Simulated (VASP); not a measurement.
# ZnIn15O23 (a cell with a defect) in VASP: single point with PBE

Aim: the single point of ZnIn15O23 (a cell with a defect) with PBE.

Everything below comes from runs of VASP 6.6.1. Logs are shortened: lines on timing, memory, paths and dates and some standing lists are left out, and cuts for length are marked.

**1. The cell of the first run**

The cell holds a defect, 39 atoms: a = 8.910 Å, b = 8.910 Å, c = 8.910 Å, α = 109.47°, β = 109.47°, γ = 109.47°.

**2. Single point, PBE, collinear spin**

File INCAR:

```
SYSTEM = ZnIn15O23
PREC = Accurate
ENCUT = 520
EDIFF = 1E-6
ISMEAR = -1
SIGMA = 0.01
LREAL = Auto
LASPH = .TRUE.
NELM = 200
ALGO = Normal
ISIF = 2
LWAVE = .FALSE.
LCHARG = .FALSE.
ISPIN = 2
MAGMOM = 0.02 0 0 0 0 0 0 0 0 0 0 0 0 0.06 0 0 0.01 0.01 0.01 0.07 0.01 0.01 0.02 0.04 0.07 0.01 0.03 0.03 0.01 0.01 0.01 0.01 0.02 0.03 0 0.09 0.01 0.02 0.01
LORBIT = 11
NUPDOWN = 1.0
GGA = PE
NBANDS = 202
GGA_COMPAT = .FALSE.
```

File KPOINTS:

```
Automatic mesh
0
Gamma
  1 1 1
  0.25 0.25 0.25
```

File POSCAR:

```
ZnIn15O23
1.0
   -5.1442825100      5.1442825100      5.1442825100
    5.1442825100     -5.1442825100      5.1442825100
    5.1442825100      5.1442825100     -5.1442825100
In Zn O
15 1 23
Direct
    0.2873234503      0.5380532649      0.7624437407
    0.7172876864      0.4674336013      0.2541260122
    0.0016562076      0.5021350392      0.0042465592
   -0.0001996391      0.0013061102      0.5025003963
    0.7481519517      0.2844214907      0.5347047902
    0.2580912882      0.7299914989      0.4697665798
    0.7809582759      0.0312977562      0.7504098954
    0.2219594273      0.9747582856      0.2529017404
    0.5336581913      0.7451468679      0.2869658688
    0.7479601854      0.7825769662      0.0305163062
    0.5020325954      0.0019818118      0.0000065121
    0.2535175697      0.2207146473      0.9721206972
    0.4679536933      0.2587738907      0.7151152746
    0.9700665720      0.2531008936      0.2227770341
    0.0335680437      0.7500161573      0.7840756203
    0.5312961515      0.5137836996      0.5118455285
    0.7785124538      0.5461136698      0.5391249401
    0.5092377790      0.2379497039      0.9628877283
    0.7746283359      0.7285109231      0.2638842244
    0.5300527323      0.7606465027      0.5440493392
    0.2720551403      0.0039882141      0.0393205466
    0.4594795281      0.4640203946      0.2351432873
    0.9562536642      0.7307065646      0.9961950943
    0.7328735334      0.2272135128      0.2717920327
    0.9758909022      0.5133198837      0.2496806887
    0.2384111871      0.9705929817      0.5109956529
    0.0440065256      0.2733533777      0.0090343017
    0.0378935254      0.4955007807      0.7704460228
    0.7310703665      0.9958735723      0.9602449886
    0.2747431731      0.7412489482      0.2292969909
    0.9939589224      0.9582580254      0.7306263784
    0.7288417758      0.2675166065      0.7751866256
    0.2666049147      0.7625716497      0.7224018107
    0.2286310088      0.2744781215      0.7381463776
    0.4956043909      0.7667996445      0.0415323225
    0.0124560616      0.0495109861      0.2777619614
    0.7616311881      0.0343256809      0.4951228855
    0.5333883772      0.5404835358      0.7574270061
    0.4657906123      0.2363612414      0.4574893574
```

Potentials or basis: VASP PAW PBE potentials, release 64 (In_d, Zn, O).

The run is started by

```sh
cat potpaw_PBE.64/In_d/POTCAR potpaw_PBE.64/Zn/POTCAR potpaw_PBE.64/O/POTCAR > POTCAR
mpirun -np 1 vasp_std > vasp.out
```

OUTCAR:

```text
SYSTEM = ZnIn15O23
   PREC = Accurate
   ENCUT = 520
   EDIFF = 1E-6
   ISMEAR = -1
   LREAL = Auto
   LASPH = .TRUE.
   NELM = 200
   ISIF = 2
   ISPIN = 2
   LORBIT = 11
   NUPDOWN = 1.0
   GGA = PE

 ion  position               nearest neighbor table
   1  0.287  0.538  0.762-  34 2.15  28 2.16  35 2.19  33 2.20  38 2.20  10 3.37  13 3.37  11 3.38
                            15 3.41   6 3.55   9 3.84   3 3.85  12 3.86   4 3.91   5 3.94  14 3.95
   2  0.717  0.467  0.254-  19 2.17  17 2.21  25 2.22  22 2.24  24 2.24  18 2.25  16 3.25   9 3.38
                             5 3.40  11 3.40  12 3.40  14 3.42  15 3.88   4 3.89   3 3.89  10 3.94
   3  0.002  0.502  0.004-  28 2.20  27 2.20  32 2.21  30 2.22  23 2.22  25 2.25   6 3.39  14 3.41
                            15 3.41   5 3.43   7 3.43   8 3.44   1 3.85   9 3.88  12 3.89  10 3.89
   4  1.000  0.001  0.503-  31 2.20  26 2.21  36 2.21  19 2.22  34 2.22  37 2.22   7 3.40   9 3.40
                            13 3.42  12 3.43   8 3.44  10 3.44   6 3.86  14 3.87  15 3.88   2 3.89
   5  0.748  0.284  0.535-  24 2.17  37 2.19  39 2.22  17 2.24  32 2.26  28 2.26  16 3.26  13 3.38
                             2 3.40  15 3.42   3 3.43   7 3.44   8 3.85   4 3.90  11 3.90  14 3.90
   6  0.258  0.730  0.470-  26 2.13  33 2.14  20 2.18  25 2.20  30 2.23   9 3.36   8 3.38   3 3.39
                            14 3.50   1 3.55   7 3.82   4 3.86  11 3.86  13 3.87  15 3.94   2 3.96
   7  0.781  0.031  0.750-  29 2.16  20 2.21  37 2.23  31 2.24  32 2.26  27 2.27   9 3.40   4 3.40
                             3 3.43   5 3.44  14 3.46  12 3.46   6 3.82  11 3.85  10 3.87  15 3.91
   8  0.222  0.975  0.253-  39 2.15  21 2.17  36 2.23  30 2.24  26 2.27  23 2.28   6 3.38  13 3.39
                            15 3.43   4 3.44   3 3.44  10 3.47   5 3.85  12 3.85  14 3.87  11 3.88
   9  0.534  0.745  0.287-  30 2.18  35 2.18  22 2.20  37 2.24  20 2.26  19 2.27  16 3.32   6 3.36
[... 36 lines left out ...]
  38  0.533  0.540  0.757-  16 2.11   1 2.20  10 2.21  13 2.24
  39  0.466  0.236  0.457-   8 2.15  16 2.18   5 2.22  13 2.23

  LATTYP: Found a body centered cubic cell.
 ALAT       =    10.2885650200

  Lattice vectors:

 A1 = (  -5.1442825100,   5.1442825100,   5.1442825100)
 A2 = (   5.1442825100,  -5.1442825100,   5.1442825100)
 A3 = (   5.1442825100,   5.1442825100,  -5.1442825100)

Analysis of symmetry for initial positions (statically):
=====================================================================
 Subroutine PRICEL returns:
 Original cell was already a primitive cell.

 Routine SETGRP: Setting up the symmetry group for a
 body centered cubic supercell.

 Subroutine GETGRP returns: Found  1 space group operations
 (whereof  1 operations were pure point group operations)
 out of a pool of 48 trial point group operations.

The static configuration has the point symmetry C_1 .

Analysis of symmetry for dynamics (positions and initial velocities):
=====================================================================
 Subroutine PRICEL returns:
 Original cell was already a primitive cell.

 Routine SETGRP: Setting up the symmetry group for a
 body centered cubic supercell.

 Subroutine GETGRP returns: Found  1 space group operations
 (whereof  1 operations were pure point group operations)
 out of a pool of 48 trial point group operations.

The dynamic configuration has the point symmetry C_1 .

Analysis of structural, dynamic, and magnetic symmetry:
=====================================================================
 Subroutine PRICEL returns:
 Original cell was already a primitive cell.

 Routine SETGRP: Setting up the symmetry group for a
 body centered cubic supercell.

 Subroutine GETGRP returns: Found  1 space group operations
 (whereof  1 operations were pure point group operations)
 out of a pool of 48 trial point group operations.

The overall configuration has the point symmetry C_1 .

 Subroutine INISYM returns: Found  1 space group operations
 (whereof  1 operations are pure point group operations),
 and found     1 'primitive' translations

----------------------------------------------------------------------------------------

                                     Primitive cell

  volume of cell :     544.5458

  direct lattice vectors                    reciprocal lattice vectors
    -5.144282510  5.144282510  5.144282510     0.000000000  0.097195284  0.097195284
     5.144282510 -5.144282510  5.144282510     0.097195284  0.000000000  0.097195284
     5.144282510  5.144282510 -5.144282510     0.097195284  0.097195284  0.000000000

  length of vectors
     8.910158676  8.910158676  8.910158676     0.137454889  0.137454889  0.137454889

  position of ions in fractional coordinates (direct lattice)
     0.287323450  0.538053265  0.762443741
     0.717287686  0.467433601  0.254126012
     0.001656208  0.502135039  0.004246559
     0.999800361  0.001306110  0.502500396
[... 117 lines left out ...]
   ISTART =      0    job   : 0-new  1-cont  2-samecut
   ICHARG =      2    charge: 1-file 2-atom 10-const
   ISPIN  =      2    spin polarized calculation?
   LNONCOLLINEAR =      F non collinear calculations
   LSORBIT =      F    spin-orbit coupling
   LASPH  =      T    aspherical Exc in radial PAW
   ENCUT  =  520.0 eV  38.22 Ry    6.18 a.u.  16.57 16.57 16.57*2*pi/ulx,y,z
   NELM   =    200;   NELMIN=  2; NELMDL= -5     # of ELM steps
   EDIFF  = 0.1E-05   stopping-criterion for ELM
   LREAL  =      T    real-space projection
   EDIFFG = 0.1E-04   stopping-criterion for IOM
   NSW    =      0    number of steps for IOM
   IBRION =     -1    ionic relax: 0-MD 1-quasi-New 2-CG
   NFREE  =      0    steps in history (QN), initial steepest desc. (CG)
   ISIF   =      2    stress and relaxation
   ISYM   =      2    0-nonsym 1-usesym 2-fastsym
   POTIM  = 0.5000    time-step for ionic-motion
   TEBEG  =    0.0;   TEEND  =   0.0 temperature during run
   PSTRESS=    0.0 pullay stress
   NELECT =     345.0000    total number of electrons
   NUPDOWN=       1.0000    fix difference up-down
   EMIN   =  10.00;   EMAX   =-10.00  energy-range for DOS
   EFERMI =   0.00;   METHOD = LEGACY
   ISMEAR =    -1;   SIGMA  =   0.01  broadening in eV -4-tet -1-fermi 0-gaus
   EFERMI_NEDOS =   21; number of points for ismear=-14 and -15
   IALGO  =     38    algorithm
   IMIX   =      4    mixing-type and parameters
     AMIX     =   0.40;   BMIX     =  1.00
     AMIX_MAG =   1.60;   BMIX_MAG =  1.00
  volume/ion in A,a.u.               =      13.96        94.23
  Fermi-wavevector in a.u.,A,eV,Ry     =   1.406057  2.657063 26.898683  1.976997
  Thomas-Fermi vector in A             =   2.528456
   LORBIT       =     11    0 simple, 1 ext, 2 COOP (PROOUT), +10 PAW based schemes
   GGA     = PE    functional components
   LHFCALC =     F    Hartree Fock is set to
   AEXX    =    0.0000 exact exchange contribution
   IVDW    =     0    specifies the selected vdW correction
   LEPSILON=     F    determine dielectric tensor
   LRPA    =     F    only Hartree local field effects (RPA)
 spin polarized calculation
  energy-cutoff  :      520.00
  volume of cell :      544.55
 maximum number of plane-waves:     14672
 NGX is ok and might be reduce to    70
   NGX = 33   NGY = 33   NGZ = 33

 number of electron     345.0000006 magnetization       1.0000367

 Free energy of the ion-electron system (eV)
  ---------------------------------------------------
  ext. energy  EPLUGINS =         0.00000000
  ---------------------------------------------------
  free energy    TOTEN  =      -212.73292360 eV

  energy without entropy =     -212.73292360  energy(sigma->0) =     -212.73292360

 E-fermi :   4.9888     XC(G=0): -10.6317

 val. band max:        6.5655487523   @ k =   0.2500   0.2500   0.2500
 cond. band min:       7.0937353481   @ k =   0.2500   0.2500   0.2500
 fundamental gap:      0.5281865959
 Fermi energy:         6.8198427876

 spin component 1

 k-point     1 :       0.2500    0.2500    0.2500
  band No.  band energies     occupation
      1     -12.7258      1.00000
      2     -12.6931      1.00000
      3     -12.6478      1.00000
      4     -12.5463      1.00000
      5     -12.4033      1.00000
      6     -12.3213      1.00000
[... 176 lines left out ...]
    183      10.2024      0.00000
    184      10.2334      0.00000
 Fermi energy:         4.9888369359

 spin component 2

 k-point     1 :       0.2500    0.2500    0.2500
  band No.  band energies     occupation
      1     -12.6965      1.00000
      2     -12.6482      1.00000
      3     -12.6178      1.00000
      4     -12.5191      1.00000
      5     -12.3490      1.00000
      6     -12.3029      1.00000
[... 176 lines left out ...]
    183      10.2193      0.00000
    184      10.2505      0.00000
 [bands above 184 left out]

------------------------ aborting loop because EDIFF is reached ----------------------------------------

  FORCE on cell =-STRESS in cart. coord.  units (eV):
  Direction    XX          YY          ZZ          XY          YZ          ZX
  --------------------------------------------------------------------------------------
  -------------------------------------------------------------------------------------
  Total       -1.3377756     -1.5999212     -2.1110510     -1.3661557     -0.2129781     -1.4659875
  in kB       -3.9360394     -4.7073311     -6.2111910     -4.0195400     -0.6266300     -4.3132678
  external PRESSURE =      -4.9515205 kB  Pullay stress =       0.0000000 kB

 VOLUME and BASIS-vectors are now :
 -----------------------------------------------------------------------------
  energy-cutoff  :      520.00
  volume of cell :      544.55
      direct lattice vectors                 reciprocal lattice vectors
    -5.144282510  5.144282510  5.144282510     0.000000000  0.097195284  0.097195284
     5.144282510 -5.144282510  5.144282510     0.097195284  0.000000000  0.097195284
     5.144282510  5.144282510 -5.144282510     0.097195284  0.097195284  0.000000000

 POSITION                                       TOTAL-FORCE (eV/Angst)
 -----------------------------------------------------------------------------------
      5.21205      2.63240      0.32375        -0.020047     -0.017395     -0.000585
      0.02198      2.59262      4.78724        -0.007931      0.006006      0.006547
      2.59645     -2.55276      2.56980         0.003085      0.005916     -0.001149
     -2.55153      7.72154      2.56497         0.006890      0.001380      0.003443
      0.36511      5.13623      2.56118        -0.008005      0.002938      0.001342
      4.84420     -0.01098      2.66636        -0.003344      0.007543     -0.007930
[... 31 lines left out ...]
      3.93292      3.85992      1.62788        -0.006329      0.000800      0.003471
      1.17320      3.53370      1.25861        -0.002665     -0.013809      0.006076
 -----------------------------------------------------------------------------------
    total drift:                                0.013827     -0.012270      0.026331

  FREE ENERGIE OF THE ION-ELECTRON SYSTEM (eV)
  ---------------------------------------------------
  free  energy   TOTEN  =      -212.7329235975 eV

  energy  without entropy=     -212.7329235975  energy(sigma->0) =     -212.73292360

 total charge

# of ion       s       p       d       tot
------------------------------------------
    1        0.679   0.611  10.023  11.313
    2        0.640   0.600  10.034  11.274
    3        0.637   0.600  10.039  11.276
    4        0.635   0.601  10.041  11.277
    5        0.638   0.600  10.033  11.271
    6        0.672   0.620  10.025  11.317
[... 31 lines left out ...]
   38        1.568   3.396   0.000   4.965
   39        1.567   3.406   0.000   4.973
--------------------------------------------------
tot         46.196  87.903 160.324 294.423

 magnetization (x)

# of ion       s       p       d       tot
------------------------------------------
    1        0.018   0.015   0.006   0.038
    2        0.002   0.000   0.001   0.003
    3        0.002   0.000   0.001   0.004
    4        0.000  -0.000   0.000   0.000
    5        0.000  -0.000   0.000  -0.000
    6        0.015   0.007   0.002   0.024
[... 31 lines left out ...]
   38        0.003   0.024   0.000   0.026
   39        0.000   0.007   0.000   0.007
--------------------------------------------------
tot          0.151   0.433   0.025   0.609
```

Wall time 27 min (1 thread of Intel Xeon 8259CL, shared host); peak memory 1 GiB.

What came out:

* Free energy: -212.7329 eV
* Pressure: -0.5 GPa
* Largest force: 0.031 eV/Å
* Net moment: 1.00 μB per cell
* Site moments: In +0.04, +0.00, -0.00, +0.02, +0.12 (each value once); Zn +0.01; O +0.00, +0.01, +0.02, +0.07, +0.03, +0.04, +0.06 (each value once) μB
* Valence electrons inside the program's atomic spheres: In 11.31, 11.27, 11.28, 11.32, 11.26, 11.29 (each value once); Zn 10.64; O 5.00, 4.98, 4.96, 4.99, 4.97 (each value once)

Forces in eV/Å, atoms in the order of the input:
```
In  -0.020 -0.017 -0.001
In  -0.008  0.006  0.007
In   0.003  0.006 -0.001
In   0.007  0.001  0.003
In  -0.008  0.003  0.001
In  -0.003  0.008 -0.008
In   0.013 -0.001 -0.012
In  -0.008  0.002  0.005
In   0.005 -0.001  0.003
In   0.006 -0.006  0.003
In  -0.010  0.000  0.000
In   0.000  0.000  0.003
In  -0.005 -0.001 -0.006
In   0.018  0.015  0.009
In   0.005  0.005  0.003
Zn  -0.003 -0.021 -0.023
O   -0.006  0.013  0.024
O   -0.003  0.001  0.011
O   -0.008 -0.002  0.003
O    0.000  0.008 -0.008
O    0.008  0.003 -0.001
O    0.007 -0.004 -0.014
O   -0.002  0.007  0.003
O   -0.003  0.009 -0.003
O    0.009 -0.011 -0.002
O    0.012  0.002 -0.005
O    0.001  0.011 -0.002
O   -0.013 -0.001 -0.002
O   -0.005 -0.006  0.000
O   -0.009 -0.012  0.010
O   -0.003  0.000 -0.001
O    0.003  0.004 -0.006
O    0.016 -0.007  0.001
O    0.002  0.000 -0.013
O    0.018  0.005 -0.002
O   -0.001  0.004  0.004
O   -0.004 -0.011  0.007
O   -0.006  0.001  0.003
O   -0.003 -0.014  0.006
```

Caveat: the k points lie up to 0.86 Å⁻¹ apart, too coarse for converged energies, forces and pressures; spin-orbit coupling is left out, which moves the levels of the heavy elements; the total moment is fixed, so each spin has its own Fermi level and the state may be an excited one.
